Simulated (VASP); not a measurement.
Runs of VASP 6.6.1 on LuAlN2. Symmetry: R-3m, No. 166, trigonal system. Conventional cell: a = 3.140 Å, b = 3.140 Å, c = 15.186 Å, α = 90.00°, β = 90.00°, γ = 120.00°. Within 2.8 Å of Al (site symmetry -3m) lie 6 N at 2.13 Å. Lu (site symmetry -3m) has 6 N at 2.30 Å and 6 Al at 3.11 Å and 6 Lu at 3.14 Å within 3.2 Å. Within 2.9 Å of N (site symmetry 3m) lie 3 Al at 2.13 Å and 3 Lu at 2.30 Å and 3 N at 2.88 Å. 

```csv
level,k mesh,smearing,gap on the mesh (eV),pressure (GPa),largest force (eV/Å)
PBEsol,6 × 6 × 6,methfessel-paxton 0.001 eV,0.50,-1.3,0.04
LDA,6 × 6 × 6,gaussian 0.01 eV,0.47,-6.3,0.11
PBEsol,6 × 6 × 6,gaussian 0.01 eV,0.50,-1.4,0.04
PBEsol,5 × 5 × 5,gaussian 0.01 eV,(b),-1.3,0.03
PBEsol,4 × 4 × 4,gaussian 0.01 eV,0.48,(a),0.02
```

Alike in all rows: task single point; potentials or basis VASP PAW PBE potentials, release 64 (Al, Lu, N); no spin polarisation; cell as given; cutoff (eV) 600.

**Question.** Fill in the values left out.

**Answer.** (a) -1.2; (b) 0.75.

Caveats: some runs use coarse meshes; semilocal functionals underestimate gaps, and a narrow one can read as zero; the PAW data sets were made with another functional, which shifts forces and pressure a little; spin-orbit coupling is left out, which moves the levels of the heavy elements; the cell stands under tension (at least some runs).

A k mesh can miss the band edges, and the runs leave out spin-orbit coupling on Lu.

Wall times with 4 atoms in the input: LDA single point, 2.4 min on one MPI rank of Intel Xeon (Emerald Rapids); PBEsol single point (4 runs), 48 s to 7.8 min each on one MPI rank of Intel Xeon 8481C. Launch command: `mpirun -np 1 vasp_std > vasp.out`. Each time covers all that its run computed. The hosts were shared with other jobs.
